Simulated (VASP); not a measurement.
Write the native input for VASP 6.6.1 that does the following.

* Task: single point
* Functional: PBEsol
* Potentials or basis: VASP PAW PBE potentials, release 64 (K_sv)
* Cutoff: 520 eV
* k mesh: 12 × 12 × 6
* Occupations: gaussian, width 0.15 eV
* Spin: no spin polarisation
* Dipole correction: no
* Further INCAR settings: ALGO = Fast; EDIFF = 1e-07; NBANDS = 16

The structure of K lies in POSCAR:

```
K
1.0
    4.8338319607      0.0000000000      0.0000000000
   -2.4169159803      4.1862212756      0.0000000000
    0.0000000000      0.0000000000      7.8299713200
K
2
Direct
    0.3333333333      0.6666666667      0.2500000000
    0.6666666667      0.3333333333      0.7500000000
```

This isn't the form of K at room conditions, which is bcc.

This cell differs from its parent crystal: strain +0.0150 x Voigt [1, 1, 0, 0, 0, 0].

The input as run:

INCAR

```
  ALGO = Fast
  EDIFF = 1E-7
  ENCUT = 520
  GGA = PS
  ISIF = 2
  ISMEAR = 0
  LASPH = True
  LCHARG = False
  LREAL = False
  LWAVE = False
  NBANDS = 16
  NELM = 100
  PREC = Accurate
  SIGMA = 0.15
```

KPOINTS

```
k-points
0
Gamma
  12 12 6
```

Potentials or basis: VASP PAW PBE potentials, release 64 (K_sv).

Run with:

```bash
$ cat potpaw_PBE.64/K_sv/POTCAR > POTCAR
$ mpirun -np 1 vasp_std > vasp.out
```

It gave:

- Pressure: -0.3 GPa
- Band gap on the k mesh: zero (bands 9 and 10 overlap by 2.56 eV)

Caveat: the cell differs from its parent crystal (strain +0.0150 x Voigt [1, 1, 0, 0, 0, 0]); the PAW data sets were made with another functional, which shifts forces and pressure a little.

It took 4.1 min on 1 thread of AMD EPYC 7R43 64-Core Processor (Zen 3) (shared host), peak memory 0.31 GiB.
